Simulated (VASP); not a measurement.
Input of a VASP 6.6.1 run:

File INCAR:

```
SYSTEM = NaYSc2Br6
PREC = Accurate
ENCUT = 500
EDIFF = 1E-6
ISMEAR = 1
SIGMA = 0.0156
LREAL = .False.
LASPH = .True.
NELM = 120
ALGO = Normal
ISIF = 2
LWAVE = .False.
LCHARG = .False.
GGA = PE
NBANDS = 52
GGA_COMPAT = .False.
```

KPOINTS

```
Automatic mesh
0
Gamma
  4 4 4
  0 0 0
```

The input POSCAR:

```
NaYSc2Br6
1.0
    0.0000000000      5.3778000000      5.3778000000
    5.3778000000      0.0000000000      5.3778000000
    5.3778000000      5.3778000000      0.0000000000
Na Br Y Sc
1 6 1 2
Direct
    0.5000000000      0.5000000000      0.5000000000
    0.7554000000      0.2446000000      0.2446000000
    0.2446000000      0.7554000000      0.2446000000
    0.2446000000      0.7554000000      0.7554000000
    0.7554000000      0.2446000000      0.7554000000
    0.2446000000      0.2446000000      0.7554000000
    0.7554000000      0.7554000000      0.2446000000
    0.0000000000      0.0000000000      0.0000000000
    0.2500000000      0.2500000000      0.2500000000
    0.7500000000      0.7500000000      0.7500000000
```

Potentials or basis: VASP PAW PBE potentials, release 64 (Na_pv, Br, Y_sv, Sc_sv).

Run with:

```bash
$ cat potpaw_PBE.64/Na_pv/POTCAR potpaw_PBE.64/Br/POTCAR potpaw_PBE.64/Y_sv/POTCAR potpaw_PBE.64/Sc_sv/POTCAR > POTCAR
$ mpirun -np 1 vasp_std > vasp.out
```

Task: Estimate the pressure.

Result: 3.0 GPa.

Task: What does it give for the band gap on the k mesh?

Result: Zero (bands 41 and 42 overlap by 0.35 eV).

Task: Predict the largest force.

Result: 1.023 eV/Å.

Forces in eV/Å, atoms in the order of the input:
```
Na   0.000  0.000  0.000
Br   1.023  0.000  0.000
Br   0.000  1.023  0.000
Br  -1.023  0.000  0.000
Br   0.000 -1.023  0.000
Br   0.000  0.000  1.023
Br   0.000  0.000 -1.023
Y    0.000  0.000  0.000
Sc   0.000  0.000  0.000
Sc   0.000  0.000  0.000
```

Caveat: forces of over 1 eV/Å act on the atoms, so gaps and moduli don't describe the material at rest.

Run time: the PBE single point behind this (10 atoms in its input) needed 4.5 min of wall time on one MPI rank of Intel Xeon 8481C. The host was shared with other jobs.
